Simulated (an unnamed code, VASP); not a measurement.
## One calculation of WF3, two programs

```
CELL_PARAMETERS angstrom
3.44697 0.00000 0.00000
0.00000 3.44697 0.00000
0.00000 0.00000 3.44697
ATOMIC_POSITIONS crystal
W 0.50000 0.50000 0.50000
F 0.50000 0.00000 0.00000
F 0.00000 0.50000 0.00000
F 0.00000 0.00000 0.50000
```

Alike in both runs: functional PBE; k mesh 4 × 4 × 4; occupations gaussian, width 0.1 eV; collinear spin.

The unnamed code relaxed the structure, and its values are those at the end. VASP's run is a single point on that final structure, the one shown.

```csv
,VASP,unnamed code
version,VASP 6.6.1,unnamed code
potentials or method,"VASP PAW PBE potentials, release 64 (W_sv, F)","scalar-relativistic, plane waves, PAW"
plane-wave cutoff (eV),520,420
valence electrons in the cell,35,35
```

VASP gave:

```
gap on the k mesh at the Fermi level (eV)                     : none
pressure (GPa)                                                : 0.1
net moment per atom (μB)                                      : 0.69
size of the moment on the site where the two differ most (μB) : 2.31
```

Problem. Estimate the unnamed code's values.

Solution. gap on the k mesh at the Fermi level (eV): none; pressure (GPa): 0.0; net moment per atom (μB): 0.69; size of the moment on the site where the two differ most (μB): 1.86.

Site moments also hang on the region over which each program counts them. A gap of «none» marks a metal or a gap that the smearing closes. The unnamed code's warnings: no starting moments.

The k mesh is coarse, so the values compare programs but aren't converged. Neither program's run includes spin-orbit coupling.

Run times:

|  | unnamed code | VASP |
| --- | --- | --- |
| wall time | 57 s | not given |
| run on | 1 thread | 1 core |
| processor | Intel Xeon at 2.5 GHz (Skylake/Cascade Lake) | AMD EPYC 7R43 (Zen 3) |
| launch command | `dft run input.yaml --threads 1 --pin off --max-ram 2560MiB --backend cpu --events-out ev --progress --plain --runs-dir out` | `mpirun -np 1 vasp_std > vasp.out` |

Each time is that of a single run on a shared host, so it is rough. The unnamed code's time covers its whole relaxation, of 8 steps. The unnamed code was a development build. These times show the scale of the cost.
